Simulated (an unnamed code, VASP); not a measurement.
**Two plane-wave programs on CdAs2C**

```xyz
8
Lattice="-2.8680 2.8680 4.4998 2.8680 -2.8680 4.4998 2.8680 2.8680 -4.4998" Properties=species:S:1:pos:R:3 pbc="T T T"
Cd    0.0000    0.0000    0.0000
Cd    0.0000    2.8680    2.2499
As    1.9307    1.4340    1.1249
As    1.4340   -0.9373    3.3748
As    0.9373    1.4340    5.6247
As   -1.4340    0.9373    3.3748
C     0.0000    0.0000    4.4998
C     2.8680    0.0000    2.2499
```

Alike in both runs: task single point; functional PBE; k mesh 6 × 6 × 6; occupations fermi-dirac, width 0.02 eV; no spin polarisation.

|  | VASP | unnamed code |
| --- | --- | --- |
| version | VASP 6.6.1 | unnamed code |
| potentials or method | VASP PAW PBE potentials, release 64 (Cd_sv_GW, As_d, C) | plane waves, PAW |
| plane-wave cutoff (eV) | 700 | 420 |
| valence electrons in the cell | 108 | 108 |

|  | VASP | unnamed code | unnamed code less VASP |
| --- | --- | --- | --- |
| pressure (GPa) | 2.2 | 2.2 | +0.01 |
| rms of the force components (eV/Å) | 0.010 | 0.005 | -0.0049 |

With one functional, cell and mesh, what is left measures potentials, basis and numerics.

Time and hardware:

- unnamed code: 21 s of wall time on 2 threads of an AMD EPYC 7R13 (Zen 3), started by `dft run input.yaml --threads 2 --pin off --max-ram 20275MiB --backend cpu --events-out ev --progress --plain --runs-dir out`.

Each run was timed once on a host shared with other jobs, which can slow it. A run may also have computed things that aren't shown. The unnamed code was a development build.
